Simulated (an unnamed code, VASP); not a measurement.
# LiTaO3: VASP beside the unnamed code

```xyz
10
Lattice="2.6183 1.5117 4.6908 -2.6183 1.5117 4.6908 0.0000 -3.0234 4.6908" Properties=species:S:1:pos:R:3 pbc="T T T"
Li    0.0000    0.0000   10.9685
Li    0.0000    0.0000    3.9323
Ta    0.0000    0.0000    6.9870
Ta    0.0000    3.0234    9.3325
O     1.0229   -1.3450    7.9559
O     0.6533    1.5583    7.9559
O    -0.6533   -1.4651    5.6105
O    -1.6762   -0.2134    7.9559
O     1.5955    0.1667    5.6105
O    -0.9421    1.2983    5.6105
```

Alike in both runs: task single point; functional r2SCAN; k mesh 6 × 6 × 6; no spin polarisation.

```csv
,VASP,unnamed code
version,VASP 6.6.1,unnamed code
potentials or method,"VASP PAW PBE potentials, release 64 (Li_sv, Ta_pv, O)","plane waves, PAW"
plane-wave cutoff (eV),830,500
occupations,"gaussian, width 0.01 eV",fixed
valence electrons in the cell,64,68
```

The unnamed code gave:

```
gap on the k mesh at the Fermi level (eV)                     : 4.08
pressure (GPa)                                                : -12.3
traceless stress, the component that is largest in VASP (GPa) : 0.55
rms of the force components (eV/Å)                            : 0.300
```

Task: Estimate VASP's values.

Result: gap on the k mesh at the Fermi level (eV): 4.07; pressure (GPa): -11.5; traceless stress, the component that is largest in VASP (GPa): 0.55; rms of the force components (eV/Å): 0.260.

VASP's potentials were made for PBE, not for r2SCAN. Atom by atom the forces differ by 0.040 eV/Å (rms over components). VASP's potentials hold 64 valence electrons a cell and the unnamed code's 68, so a difference there can come from the potentials and not from the codes.

Spin-orbit coupling is off throughout.

How long it took:

- unnamed code: 14 s of wall time on 2 threads of an Arm Neoverse V1, started by `dft run input.yaml --threads 2 --pin off --max-ram 3686MiB --backend cpu --events-out ev --progress --plain --runs-dir out`.

Each time is that of a single run on a shared host, so it is rough. A run may also have computed things that aren't shown. The unnamed code was a development build.
